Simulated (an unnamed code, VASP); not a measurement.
# GdO: VASP beside the unnamed code

The input INCAR:

```
PREC = Accurate
ENCUT = 520
EDIFF = 1E-7
ISMEAR = -1
SIGMA = 0.1
LREAL = F
LASPH = T
NELM = 150
ALGO = Normal
ISIF = 2
LWAVE = F
LCHARG = T
ISPIN = 2
MAGMOM = 9.1 0
LORBIT = 11
LMAXMIX = 6
GGA = PE
LELF = T
LVHAR = T
NBANDS = 23
```

Contents of KPOINTS:

```
regular mesh
0
Gamma
  6 6 6
```

File POSCAR:

```
GdO
1.0
    0.0000000000      2.6954924791      2.6954924791
    2.6954924791      0.0000000000      2.6954924791
    2.6954924791      2.6954924791      0.0000000000
Gd O
1 1
Direct
    0.9827100000      0.0027500000      0.0057700000
    0.2134500000      0.2530300000      0.2548900000
```

Input for the unnamed code:

```yaml
crystal:
  lattice:
    - [0.0, 2.6954924790969668, 2.6954924790969668]
    - [2.6954924790969668, 0.0, 2.6954924790969668]
    - [2.6954924790969668, 2.6954924790969668, 0.0]
  atoms:
    - { symbol: Gd, position: [0.98271, 0.00275, 0.00577], spin: 9.1 }
    - { symbol: O, position: [0.21345, 0.25303, 0.25489] }
basis:
  ecutwfc: 540.0
  xc_grid: 2
kpoints:
  mp_grid:
    grid: [6, 6, 6]
hamiltonian:
  xc: pbe
magnetization:
  spin_polarized: true
scf:
  convergence:
    dr2_threshold: 1.0e-09
  occupations:
    method: fermi_dirac
output:
  forces: true
  stress: true
```

Alike in both runs: task single point; functional PBE; k mesh 6 × 6 × 6; collinear spin.

|  | VASP | unnamed code |
| --- | --- | --- |
| version | VASP 6.6.1 | unnamed code |
| potentials or method | VASP PAW PBE potentials, release 64 (Gd, O), cutoff 520 eV | plane waves, PAW |
| occupations | fermi-dirac, width 0.1 eV | fermi-dirac |
| valence electrons in the cell | 24 | 24 |

```csv
,VASP,unnamed code,unnamed code less VASP
pressure (GPa),0.3,0.2,-0.10
"traceless stress, the component that is largest in VASP (GPa)",0.62,0.58,-0.045
rms of the force components (eV/Å),0.102,0.098,-0.0040
net moment per atom (μB),3.76,3.75,-0.012
size of the moment on the site where the two differ most (μB),6.84,6.77,-0.076
```

Site moments also hang on the region over which each program counts them. Atom by atom the forces differ by 0.004 eV/Å (rms over components). The unnamed code's warnings: given moment on shells, stress scf threshold loose.

Spin-orbit coupling is off throughout.
